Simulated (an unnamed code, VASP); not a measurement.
## Zn4Se3S in VASP and in the unnamed code

```
Zn Se S
1.0
    -4.01510   -0.00176    0.00197
     0.00278    0.00383   -5.62641
    -0.00348   -8.03336    0.00641
Zn Se S
4 3 1
Direct
  0.00034 0.00651 0.25895
  0.50086 0.48204 0.50001
  0.99989 0.00651 0.74064
  0.49940 0.50549 0.00003
  0.49999 0.74994 0.25538
  0.49980 0.75000 0.74491
  0.99924 0.24894 0.00003
  0.00046 0.25057 0.50005
```

Change from the starting cell: cell x1, atoms moved at random (sigma 0.15 Å) and cell strained at random (1.5 %), then relaxed without symmetry.

Alike in both runs: functional PBE; k mesh 4 × 4 × 2; occupations gaussian, width 0.1 eV; no spin polarisation.

The unnamed code relaxed the structure, and its values are those at the end. VASP's run is a single point on that final structure, the one shown.

```csv
,VASP,unnamed code
version,VASP 6.6.1,unnamed code
potentials or method,"VASP PAW PBE potentials, release 64 (Zn, Se, S)","scalar-relativistic, plane waves, PAW"
plane-wave cutoff (eV),520,420
valence electrons in the cell,72,102
```

|  | VASP | unnamed code | unnamed code less VASP |
| --- | --- | --- | --- |
| gap on the k mesh at the Fermi level (eV) | 1.28 | 1.28 | -0.001 |
| least direct gap on the mesh (eV) | 1.28 | 1.28 | -0.001 |
| pressure (GPa) | 0.2 | 0.0 | -0.19 |
| rms of the force components (eV/Å) | 0.005 | 0.006 | +0.0003 |

The functional is the same, so the differences come from potentials, cutoffs and numerics. VASP's potentials hold 72 valence electrons a cell and the unnamed code's 102, so a difference there can come from the potentials and not from the codes.

Cost of the runs:

- unnamed code: 37 s of wall time on 4 threads of an Intel Xeon Platinum 8375C (Ice Lake), started by `dft run input.yaml --threads 4 --pin off --max-ram 8192MiB --backend cpu --events-out ev --progress --plain --runs-dir out`.

Each run was timed once on a host shared with other jobs, which can slow it. The unnamed code's time covers its whole relaxation, of 6 steps. The unnamed code was a development build. These times show the scale of the cost.
